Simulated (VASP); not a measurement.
# Pd (Pm-3m) in VASP: notebook

Runs on Pd. Level: PBE. Tasks: relaxation of cell and atoms, single point.

Everything below comes from runs of VASP 6.6.1. Logs are shortened: lines on timing, memory, paths and dates and some standing lists are left out, and cuts for length are marked.

**1. The cell of the first run**

It takes space group Pm-3m (No. 221, cubic). Conventional cell: a = 2.562 Å, b = 2.562 Å, c = 2.562 Å, α = 90.00°, β = 90.00°, γ = 90.00°. Within 3.4 Å of Pd (site symmetry m-3m) lie 6 Pd at 2.56 Å.

**2. Relaxation of cell and atoms, PBE**

File INCAR:

```
  PREC = Accurate
  ENCUT = 600
  EDIFF = 1E-6
  ISMEAR = -1
  SIGMA = 0.03
  LREAL = False
  LASPH = True
  NELM = 60
  ALGO = Normal
  ISIF = 3
  LWAVE = False
  LCHARG = False
  GGA = PE
  IBRION = 2
  NSW = 100
  EDIFFG = -0.005
```

File KPOINTS:

```
regular mesh
0
Gamma
  13 13 13
```

File POSCAR:

```
Pd
1.0
    2.5624025900      0.0000000000      0.0000000000
    0.0000000000      2.5624025900      0.0000000000
    0.0000000000      0.0000000000      2.5624025900
Pd
1
Direct
    0.0000000000      0.0000000000      0.0000000000
```

Potentials or basis: VASP PAW PBE potentials, release 64 (Pd).

Launch:

```
> cat potpaw_PBE.64/Pd/POTCAR > POTCAR
> mpirun -np 1 vasp_std > vasp.out
```

OUTCAR:

```text
PREC = Accurate
   ENCUT = 600
   EDIFF = 1E-6
   ISMEAR = -1
   LREAL = False
   LASPH = True
   NELM = 60
   ISIF = 3
   GGA = PE
   IBRION = 2
   NSW = 100
   EDIFFG = -0.005

 ion  position               nearest neighbor table
   1  0.000  0.000  0.000-

  LATTYP: Found a simple cubic cell.
 ALAT       =     2.5624025900

  Lattice vectors:

 A1 = (   2.5624025900,   0.0000000000,   0.0000000000)
 A2 = (   0.0000000000,   2.5624025900,   0.0000000000)
 A3 = (   0.0000000000,   0.0000000000,   2.5624025900)

Analysis of symmetry for initial positions (statically):
=====================================================================
 Subroutine PRICEL returns:
 Original cell was already a primitive cell.

 Routine SETGRP: Setting up the symmetry group for a
 simple cubic supercell.

 Subroutine GETGRP returns: Found 48 space group operations
 (whereof 48 operations were pure point group operations)
 out of a pool of 48 trial point group operations.

The static configuration has the point symmetry O_h .

Analysis of symmetry for dynamics (positions and initial velocities):
=====================================================================
 Subroutine PRICEL returns:
 Original cell was already a primitive cell.

 Routine SETGRP: Setting up the symmetry group for a
 simple cubic supercell.

 Subroutine GETGRP returns: Found 48 space group operations
 (whereof 48 operations were pure point group operations)
 out of a pool of 48 trial point group operations.

The dynamic configuration has the point symmetry O_h .

 Subroutine INISYM returns: Found 48 space group operations
 (whereof 48 operations are pure point group operations),
 and found     1 'primitive' translations

----------------------------------------------------------------------------------------

                                     Primitive cell

  volume of cell :      16.8245

  direct lattice vectors                    reciprocal lattice vectors
     2.562402590  0.000000000  0.000000000     0.390258738  0.000000000  0.000000000
     0.000000000  2.562402590  0.000000000     0.000000000  0.390258738  0.000000000
     0.000000000  0.000000000  2.562402590     0.000000000  0.000000000  0.390258738

  length of vectors
     2.562402590  2.562402590  2.562402590     0.390258738  0.390258738  0.390258738

  position of ions in fractional coordinates (direct lattice)
     0.000000000  0.000000000  0.000000000

  ion indices of the primitive-cell ions
   primitive index   ion index
                 1           1

----------------------------------------------------------------------------------------

 KPOINTS: regular mesh

Automatic generation of k-mesh.
 Grid dimensions read from file:
 generate k-points for:   13   13   13

 Generating k-lattice:

  Cartesian coordinates                     Fractional coordinates (reciprocal lattice)
     0.030019903  0.000000000  0.000000000     0.076923077  0.000000000  0.000000000
     0.000000000  0.030019903  0.000000000     0.000000000  0.076923077  0.000000000
     0.000000000  0.000000000  0.030019903     0.000000000  0.000000000  0.076923077

  Length of vectors
     0.030019903  0.030019903  0.030019903

  Shift w.r.t. Gamma in fractional coordinates (k-lattice)
     0.000000000  0.000000000  0.000000000

 Subroutine IBZKPT returns following result:
 ===========================================

 Found     84 irreducible k-points:

 Following reciprocal coordinates:
            Coordinates               Weight
  0.000000  0.000000  0.000000      1.000000
  0.076923  0.000000  0.000000      6.000000
  0.153846  0.000000  0.000000      6.000000
  0.230769  0.000000  0.000000      6.000000
  0.307692  0.000000  0.000000      6.000000
  0.384615  0.000000  0.000000      6.000000
[... 16 lines left out ...]
  0.307692  0.307692  0.000000     12.000000
  0.384615  0.307692  0.000000     24.000000
 [... further k-points ...]
   k-points           NKPTS =     84   k-points in BZ     NKDIM =     84   number of bands    NBANDS=      9
   number of dos      NEDOS =    301   number of ions     NIONS =      1
   total plane-waves  NPLWV =   8000
   dimension x,y,z NGX =    20 NGY =   20 NGZ =   20
   dimension x,y,z NGXF=    40 NGYF=   40 NGZF=   40
   ions per type =               1
   NGX,Y,Z   is equivalent  to a cutoff of  12.98, 12.98, 12.98 a.u.
   NGXF,Y,Z  is equivalent  to a cutoff of  25.95, 25.95, 25.95 a.u.
 SYSTEM =  unknown system
   PREC   = accura    normal or accurate (medium, high low for compatibility)
   ISTART =      0    job   : 0-new  1-cont  2-samecut
   ICHARG =      2    charge: 1-file 2-atom 10-const
   ISPIN  =      1    spin polarized calculation?
   LNONCOLLINEAR =      F non collinear calculations
   LSORBIT =      F    spin-orbit coupling
   LASPH  =      T    aspherical Exc in radial PAW
   ENCUT  =  600.0 eV  44.10 Ry    6.64 a.u.   5.12  5.12  5.12*2*pi/ulx,y,z
   NELM   =     60;   NELMIN=  2; NELMDL= -5     # of ELM steps
   EDIFF  = 0.1E-05   stopping-criterion for ELM
   LREAL  =      F    real-space projection
   EDIFFG = -.5E-02   stopping-criterion for IOM
   NSW    =    100    number of steps for IOM
   IBRION =      2    ionic relax: 0-MD 1-quasi-New 2-CG
   NFREE  =      1    steps in history (QN), initial steepest desc. (CG)
   ISIF   =      3    stress and relaxation
   ISYM   =      2    0-nonsym 1-usesym 2-fastsym
   POTIM  = 0.5000    time-step for ionic-motion
   TEBEG  =    0.0;   TEEND  =   0.0 temperature during run
   PSTRESS=    0.0 pullay stress
   NELECT =      10.0000    total number of electrons
   NUPDOWN=      -1.0000    fix difference up-down
   EMIN   =  10.00;   EMAX   =-10.00  energy-range for DOS
   EFERMI =   0.00;   METHOD = LEGACY
   ISMEAR =    -1;   SIGMA  =   0.03  broadening in eV -4-tet -1-fermi 0-gaus
   EFERMI_NEDOS =   21; number of points for ismear=-14 and -15
   IALGO  =     38    algorithm
   IMIX   =      4    mixing-type and parameters
     AMIX     =   0.40;   BMIX     =  1.00
     AMIX_MAG =   1.60;   BMIX_MAG =  1.00
  volume/ion in A,a.u.               =      16.82       113.54
  Fermi-wavevector in a.u.,A,eV,Ry     =   1.376451  2.601115 25.777839  1.894618
  Thomas-Fermi vector in A             =   2.501695
   LORBIT       =      0    0 simple, 1 ext, 2 COOP (PROOUT), +10 PAW based schemes
   GGA     = PE    functional components
   LHFCALC =     F    Hartree Fock is set to
   AEXX    =    0.0000 exact exchange contribution
   IVDW    =     0    specifies the selected vdW correction
   LEPSILON=     F    determine dielectric tensor
   LRPA    =     F    only Hartree local field effects (RPA)
 conjugate gradient relaxation of ions
 non-spin polarized calculation
  energy-cutoff  :      600.00
  volume of cell :       16.82
 maximum number of plane-waves:       587
   NGX = 11   NGY = 11   NGZ = 11

--------------------------------------- Ionic step        1  -------------------------------------------

 number of electron      10.0000000 magnetization

 number of electron       9.9999999 magnetization

 Free energy of the ion-electron system (eV)
  ---------------------------------------------------
  ext. energy  EPLUGINS =         0.00000000
  ---------------------------------------------------
  free energy    TOTEN  =        -4.69465846 eV

  energy without entropy =       -4.69062332  energy(sigma->0) =       -4.69264089

------------------------ aborting loop because EDIFF is reached ----------------------------------------

  FORCE on cell =-STRESS in cart. coord.  units (eV):
  Direction    XX          YY          ZZ          XY          YZ          ZX
  --------------------------------------------------------------------------------------
  -------------------------------------------------------------------------------------
  Total        0.8296350      0.8296350      0.8296350      0.0000000      0.0000000      0.0000000
  in kB       79.0051732     79.0051732     79.0051732      0.0000000      0.0000000      0.0000000
  external PRESSURE =      79.0051732 kB  Pullay stress =       0.0000000 kB
[... 86 lines left out ...]
  FREE ENERGIE OF THE ION-ELECTRON SYSTEM (eV)
  ---------------------------------------------------
  free  energy   TOTEN  =        -4.7168437092 eV

  energy  without entropy=       -4.7123188208  energy(sigma->0) =       -4.71458127

[... ionic steps 4 to 11 ...]

--------------------------------------- Ionic step       12  -------------------------------------------

 number of electron      10.0000007 magnetization

------------------------ aborting loop because EDIFF is reached ----------------------------------------

  FORCE on cell =-STRESS in cart. coord.  units (eV):
  Direction    XX          YY          ZZ          XY          YZ          ZX
  --------------------------------------------------------------------------------------
  -------------------------------------------------------------------------------------
  Total        0.0061333      0.0061333      0.0061333     -0.0000000      0.0000000      0.0000000
  in kB        0.5528453      0.5528453      0.5528453     -0.0000000      0.0000000      0.0000000
  external PRESSURE =       0.5528453 kB  Pullay stress =       0.0000000 kB
[... 55 lines left out ...]
  energy  without entropy=       -4.7123280771  energy(sigma->0) =       -4.71458664

--------------------------------------- Ionic step       14  -------------------------------------------

 number of electron      10.0000007 magnetization

 Free energy of the ion-electron system (eV)
  ---------------------------------------------------
  ext. energy  EPLUGINS =         0.00000000
  ---------------------------------------------------
  free energy    TOTEN  =        -4.71684554 eV

  energy without entropy =       -4.71232795  energy(sigma->0) =       -4.71458675

 E-fermi :   7.2033     XC(G=0): -11.9224

 val. band max:        7.1743704345   @ k =   0.2308   0.0769   0.0000
 cond. band min:       7.2062145792   @ k =   0.0000   0.0000   0.0000
 fundamental gap:      0.0318441446
 Fermi energy:         7.2033282814

 k-point     1 :       0.0000    0.0000    0.0000
  band No.  band energies     occupation
      1       1.2703      2.00000
      2       2.7192      2.00000
      3       2.7192      2.00000
      4       7.2062      0.95193
      5       7.2062      0.95193
      6       7.2062      0.95193
      7      23.6693      0.00000
      8      23.6693      0.00000
      9      23.6693      0.00000
[... 265 lines left out ...]
 k-point    24 :       0.3846    0.3077    0.0000
  band No.  band energies     occupation
      1       3.3354      2.00000
      2       3.5671      2.00000
      3       6.0265      2.00000
      4       6.0597      2.00000
      5       6.3472      2.00000
      6       8.8835      0.00000
      7      14.8426      0.00000
      8      19.9416      0.00000
      9      24.3602      0.00000

 [... further k-points ...]

------------------------ aborting loop because EDIFF is reached ----------------------------------------

  FORCE on cell =-STRESS in cart. coord.  units (eV):
  Direction    XX          YY          ZZ          XY          YZ          ZX
  --------------------------------------------------------------------------------------
  -------------------------------------------------------------------------------------
  Total        0.0048615      0.0048615      0.0048615      0.0000000      0.0000000      0.0000000
  in kB        0.4381715      0.4381715      0.4381715      0.0000000      0.0000000      0.0000000
  external PRESSURE =       0.4381715 kB  Pullay stress =       0.0000000 kB
[... 16 lines left out ...]
  FREE ENERGIE OF THE ION-ELECTRON SYSTEM (eV)
  ---------------------------------------------------
  free  energy   TOTEN  =        -4.7168455441 eV

  energy  without entropy=       -4.7123279546  energy(sigma->0) =       -4.71458675

 reached required accuracy - stopping structural energy minimisation
```

Wall time 74 s (1 thread of Intel Xeon 8259CL, shared host); peak memory 0.14 GiB.

Results:

* Free energy: -4.7168 eV
* Relaxed volume: 17.78 Å³/atom
* Relaxed cell: a = 2.610 Å, b = 2.610 Å, c = 2.610 Å, α = 90.00°, β = 90.00°, γ = 90.00°
* Space group after relaxing (to 0.05 Å): Pm-3m (No. 221)
* Energy gained by relaxing: 22.2 meV/atom
* Ionic steps: 14
* Pressure after relaxing: 0.0 GPa
* Band gap on the k mesh: zero (band 5 reaches 8.28 eV, above the bottom of band 6 at 6.61 eV)

The path:
| step | energy change (eV) | largest force (eV/Å) | pressure (GPa) | volume (Å³) |
| --- | --- | --- | --- | --- |
| 1 | 0.0000 | 0.0000 | 7.90 | 16.82 |
| 2 | 0.0023 | 0.0000 | -6.42 | 18.93 |
| 3 | -0.0222 | 0.0000 | -0.08 | 17.79 |
| 4 | -0.0222 | 0.0000 | 0.08 | 17.77 |
| 5 | -0.0222 | 0.0000 | 0.06 | 17.77 |
| 6 | -0.0222 | 0.0000 | 0.06 | 17.77 |
| 7 | -0.0222 | 0.0000 | 0.06 | 17.77 |
| 8 | -0.0222 | 0.0000 | 0.06 | 17.77 |
| 9 | -0.0222 | 0.0000 | 0.06 | 17.77 |
| 10 | -0.0222 | 0.0000 | 0.06 | 17.77 |
| 11 | -0.0222 | 0.0000 | 0.06 | 17.77 |
| 12 | -0.0222 | 0.0000 | 0.06 | 17.77 |
| 13 | -0.0222 | 0.0000 | 0.05 | 17.78 |
| 14 | -0.0222 | 0.0000 | 0.04 | 17.78 |

Final structure:
```
Pd
1.0
     2.60983    0.00000    0.00000
     0.00000    2.60983    0.00000
     0.00000    0.00000    2.60983
Pd
1
Direct
  0.00000 0.00000 0.00000
```

Levels at points of the mesh, in eV from the Fermi level:
| k point | band 3 | band 4 | band 5 | band 6 | band 7 | band 8 |
| --- | --- | --- | --- | --- | --- | --- |
| (0.00, 0.00, 0.00) | -4.48 | 0.00 | 0.00 | 0.00 | 16.47 | 16.47 |

**3. Single point, PBE (volume scaled by 0.96)**

File INCAR:

```
PREC = Accurate ; ENCUT = 520
EDIFF = 1E-6 ; ISMEAR = -1
SIGMA = 0.03 ; LREAL = F
LASPH = T ; NELM = 60
ALGO = Normal ; ISIF = 2
LWAVE = F ; LCHARG = T
GGA = PE ; LELF = T
LVHAR = T ; NBANDS = 11
```

File KPOINTS:

```
Automatic mesh
0
Gamma
  13 13 13
```

File POSCAR:

```
Pd
1.0
    2.5776070080      0.0000000000      0.0000000000
    0.0000000000      2.5776070080      0.0000000000
    0.0000000000      0.0000000000      2.5776070080
Pd
1
Direct
    0.0000000000      0.0000000000      0.0000000000
```

Potentials or basis: VASP PAW PBE potentials, release 64 (Pd).

Launch:

```
> cat potpaw_PBE.64/Pd/POTCAR > POTCAR
> mpirun -np 1 vasp_std > vasp.out
```

Run time: 15 s. Hardware: 1 thread of Intel Xeon 8259CL, shared host; peak memory 0.13 GiB.

The run converged. Its results:

- Free energy: -4.7070 eV
- Pressure: 5.1 GPa
- Band gap on the k mesh: zero (band 5 reaches 8.89 eV, above the bottom of band 6 at 7.11 eV)

Levels at points of the mesh, in eV from the Fermi level:
| k point | band 1 | band 2 | band 3 | band 4 | band 5 | band 6 | band 7 | band 8 | band 9 | band 10 |
| --- | --- | --- | --- | --- | --- | --- | --- | --- | --- | --- |
| (0.00, 0.00, 0.00) | -6.19 | -4.74 | -4.74 | 0.01 | 0.01 | 0.01 | 16.73 | 16.73 | 16.73 | 23.26 |

Caveat: the cell differs from its parent crystal (volume scaled by 0.96).
